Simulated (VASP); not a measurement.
# V (I4/mmm) in VASP: single point with PBE

Aim: the single point of V with PBE.

All numbers are computed with VASP 6.6.1; they aren't measurements. Logs are shortened: lines on timing, memory, paths and dates and some standing lists are left out, and cuts for length are marked.

## Step 1: The cell of the first run

The structure is tetragonal, space group I4/mmm (No. 139). The conventional cell has a = 3.026 Å, b = 3.026 Å, c = 3.117 Å, α = 90.00°, β = 90.00°, γ = 90.00°. Within 3.5 Å of V (site symmetry 4/mmm) lie 14 V at 2.65 to 3.12 Å.

## Step 2: Single point, PBE, collinear spin, ferromagnetic start (zz strain of +3 %)

File INCAR:

```
SYSTEM = V
ALGO = Normal
EDIFF = 1E-7
ENCUT = 520
GGA = PE
ISIF = 2
ISMEAR = -1
ISPIN = 2
LASPH = .True.
LCHARG = .True.
LELF = .True.
LMAXMIX = 4
LORBIT = 11
LREAL = .False.
LVHAR = .True.
LWAVE = .False.
MAGMOM = 1.5
NBANDS = 16
NELM = 150
PREC = Accurate
SIGMA = 0.03
```

File KPOINTS:

```
k-points
0
Gamma
  19 19 19
  0 0 0
```

File POSCAR:

```
V
1.0
   -1.5130000000      1.5130000000      1.5583900000
    1.5130000000     -1.5130000000      1.5583900000
    1.5130000000      1.5130000000     -1.5583900000
V
1
Direct
    0.0000000000      0.0000000000      0.0000000000
```

Potentials or basis: VASP PAW PBE potentials, release 64 (V_sv).

Launch:

```console
$ cat potpaw_PBE.64/V_sv/POTCAR > POTCAR
$ mpirun -np 1 vasp_std > vasp.out
```

OUTCAR:

```text
SYSTEM = V
   EDIFF = 1E-7
   ENCUT = 520
   GGA = PE
   ISIF = 2
   ISMEAR = -1
   ISPIN = 2
   LASPH = .True.
   LORBIT = 11
   LREAL = .False.
   NELM = 150
   PREC = Accurate

 ion  position               nearest neighbor table
   1  0.000  0.000  0.000-

  LATTYP: Found a body centered tetragonal cell.
 ALAT       =     3.0260000000
 C/A-ratio  =     1.0300000000

  Lattice vectors:

 A1 = (  -1.5130000000,   1.5130000000,   1.5583900000)
 A2 = (   1.5130000000,  -1.5130000000,   1.5583900000)
 A3 = (   1.5130000000,   1.5130000000,  -1.5583900000)

Analysis of symmetry for initial positions (statically):
=====================================================================
 Subroutine PRICEL returns:
 Original cell was already a primitive cell.

 Routine SETGRP: Setting up the symmetry group for a
 body centered tetragonal supercell.

 Subroutine GETGRP returns: Found 16 space group operations
 (whereof 16 operations were pure point group operations)
 out of a pool of 16 trial point group operations.

The static configuration has the point symmetry D_4h.

Analysis of symmetry for dynamics (positions and initial velocities):
=====================================================================
 Subroutine PRICEL returns:
 Original cell was already a primitive cell.

 Routine SETGRP: Setting up the symmetry group for a
 body centered tetragonal supercell.

 Subroutine GETGRP returns: Found 16 space group operations
 (whereof 16 operations were pure point group operations)
 out of a pool of 16 trial point group operations.

The dynamic configuration has the point symmetry D_4h.

Analysis of structural, dynamic, and magnetic symmetry:
=====================================================================
 Subroutine PRICEL returns:
 Original cell was already a primitive cell.

 Routine SETGRP: Setting up the symmetry group for a
 body centered tetragonal supercell.

 Subroutine GETGRP returns: Found 16 space group operations
 (whereof 16 operations were pure point group operations)
 out of a pool of 16 trial point group operations.

The overall configuration has the point symmetry D_4h.

 Subroutine INISYM returns: Found 16 space group operations
 (whereof 16 operations are pure point group operations),
 and found     1 'primitive' translations

[... 97 lines left out ...]
   NFREE  =      0    steps in history (QN), initial steepest desc. (CG)
   ISIF   =      2    stress and relaxation
   ISYM   =      2    0-nonsym 1-usesym 2-fastsym
   POTIM  = 0.5000    time-step for ionic-motion
   TEBEG  =    0.0;   TEEND  =   0.0 temperature during run
   PSTRESS=    0.0 pullay stress
   NELECT =      13.0000    total number of electrons
   NUPDOWN=      -1.0000    fix difference up-down
   EMIN   =  10.00;   EMAX   =-10.00  energy-range for DOS
   EFERMI =   0.00;   METHOD = LEGACY
   ISMEAR =    -1;   SIGMA  =   0.03  broadening in eV -4-tet -1-fermi 0-gaus
   EFERMI_NEDOS =   21; number of points for ismear=-14 and -15
   IALGO  =     38    algorithm
   IMIX   =      4    mixing-type and parameters
     AMIX     =   0.40;   BMIX     =  1.00
     AMIX_MAG =   1.60;   BMIX_MAG =  1.00
  volume/ion in A,a.u.               =      14.27        96.30
  Fermi-wavevector in a.u.,A,eV,Ry     =   1.587028  2.999048 34.268425  2.518658
  Thomas-Fermi vector in A             =   2.686249
   LORBIT       =     11    0 simple, 1 ext, 2 COOP (PROOUT), +10 PAW based schemes
   GGA     = PE    functional components
   LHFCALC =     F    Hartree Fock is set to
   AEXX    =    0.0000 exact exchange contribution
   IVDW    =     0    specifies the selected vdW correction
   LEPSILON=     F    determine dielectric tensor
   LRPA    =     F    only Hartree local field effects (RPA)
 spin polarized calculation
  energy-cutoff  :      520.00
  volume of cell :       14.27
 maximum number of plane-waves:       402
   NGX =  9   NGY =  9   NGZ =  9

 number of electron      13.0000005 magnetization       0.0000647

 Free energy of the ion-electron system (eV)
  ---------------------------------------------------
  ext. energy  EPLUGINS =         0.00000000
  ---------------------------------------------------
  free energy    TOTEN  =        -8.96749902 eV

  energy without entropy =       -8.96186116  energy(sigma->0) =       -8.96468009

 E-fermi :   9.0047     XC(G=0): -12.5950

 val. band max:        9.0034923319   @ k =   0.3158   0.0526   0.0000
 cond. band min:       9.0064335221   @ k =  -0.1579   0.2632   0.0526
 fundamental gap:      0.0029411902
 Fermi energy:         9.0046770490

 spin component 1

 k-point     1 :       0.0000    0.0000    0.0000
  band No.  band energies     occupation
      1     -54.7857      1.00000
      2     -28.1717      1.00000
      3     -28.1711      1.00000
      4     -28.1711      1.00000
      5       2.5524      1.00000
      6       9.3366      0.00002
[... 435 lines left out ...]
      5       4.5108      1.00000
      6       8.7661      0.99965
[... 8 lines left out ...]
     15      34.6766      0.00000
     16      35.3018      0.00000

 [... further k-points ...]

 spin component 2

 k-point     1 :       0.0000    0.0000    0.0000
  band No.  band energies     occupation
      1     -54.7856      1.00000
      2     -28.1717      1.00000
      3     -28.1711      1.00000
      4     -28.1711      1.00000
      5       2.5524      1.00000
      6       9.3366      0.00002
[... 435 lines left out ...]
      5       4.5108      1.00000
      6       8.7662      0.99965
[... 8 lines left out ...]
     15      34.6767      0.00000
     16      35.3018      0.00000

 [... further k-points ...]
[... 5 lines left out ...]
  --------------------------------------------------------------------------------------
  -------------------------------------------------------------------------------------
  Total       -0.7393659     -0.7393659     -1.0266231      0.0000000      0.0000000      0.0000000
  in kB      -83.0148885    -83.0148885   -115.2676923      0.0000000      0.0000000      0.0000000
  external PRESSURE =     -93.7658231 kB  Pullay stress =       0.0000000 kB

 VOLUME and BASIS-vectors are now :
 -----------------------------------------------------------------------------
  energy-cutoff  :      520.00
  volume of cell :       14.27
      direct lattice vectors                 reciprocal lattice vectors
    -1.513000000  1.513000000  1.558390000     0.000000000  0.330469266  0.320843948
     1.513000000 -1.513000000  1.558390000     0.330469266  0.000000000  0.320843948
     1.513000000  1.513000000 -1.558390000     0.330469266  0.330469266  0.000000000

 POSITION                                       TOTAL-FORCE (eV/Angst)
 -----------------------------------------------------------------------------------
      0.00000      0.00000      0.00000         0.000000      0.000000     -0.000000
 -----------------------------------------------------------------------------------
    total drift:                                0.000000     -0.000000      0.000000

  FREE ENERGIE OF THE ION-ELECTRON SYSTEM (eV)
  ---------------------------------------------------
  free  energy   TOTEN  =        -8.9674990167 eV

  energy  without entropy=       -8.9618611600  energy(sigma->0) =       -8.96468009

 total charge

# of ion       s       p       d       tot
------------------------------------------
    1        2.325   6.203   3.028  11.557

 magnetization (x)

# of ion       s       p       d       tot
------------------------------------------
    1        0.000   0.000   0.000   0.000
```

OSZICAR:

```text
N       E                     dE             d eps       ncg     rms          rms(c)
DAV:   1     0.931661217884E+02    0.93166E+02   -0.65338E+03 35504   0.883E+02
DAV:   2    -0.858302541839E+01   -0.10175E+03   -0.97672E+02 38880   0.270E+02
DAV:   3    -0.101390396643E+02   -0.15560E+01   -0.15537E+01 39728   0.363E+01
DAV:   4    -0.101454474134E+02   -0.64077E-02   -0.64077E-02 41752   0.246E+00
DAV:   5    -0.101455061635E+02   -0.58750E-04   -0.58750E-04 40000   0.220E-01    0.178E+01
DAV:   6    -0.895927197475E+01    0.11862E+01   -0.18136E+00 35960   0.224E+01    0.194E+00
DAV:   7    -0.896909834313E+01   -0.98264E-02   -0.86743E-02 38488   0.262E+00    0.142E+00
DAV:   8    -0.896796730960E+01    0.11310E-02   -0.51497E-03 39328   0.875E-01    0.851E-01
DAV:   9    -0.896708437893E+01    0.88293E-03   -0.15768E-03 40720   0.439E-01    0.138E-01
DAV:  10    -0.896744136067E+01   -0.35698E-03   -0.64345E-04 38648   0.228E-01    0.577E-02
DAV:  11    -0.896748912953E+01   -0.47769E-04   -0.88156E-05 41296   0.751E-02    0.199E-02
DAV:  12    -0.896749834284E+01   -0.92133E-05   -0.69457E-06 36728   0.253E-02    0.631E-03
DAV:  13    -0.896749879565E+01   -0.45281E-06   -0.22761E-07 39848   0.533E-03    0.155E-03
DAV:  14    -0.896749892544E+01   -0.12980E-06   -0.15433E-08 19000   0.129E-03    0.797E-04
DAV:  15    -0.896749901673E+01   -0.91281E-07   -0.17996E-08 18312   0.892E-04
   1 F= -.89674990E+01 E0= -.89646801E+01  d E =-.563786E-02  mag=     0.0000
```

Run time: 1.9 min. Hardware: 1 thread of Intel Xeon Platinum 8559C (Emerald Rapids), shared host; peak memory 0.28 GiB.

Results:

```
Free energy                                           : -8.9675 eV
Pressure                                              : -9.4 GPa
Net moment                                            : 0.00 μB per cell
Valence electrons inside the program's atomic spheres : V 11.56
```

Caveat: the cell differs from its parent crystal (zz strain of +3 %); the cell stands under tension; the moments typed at the start vanished in this run.
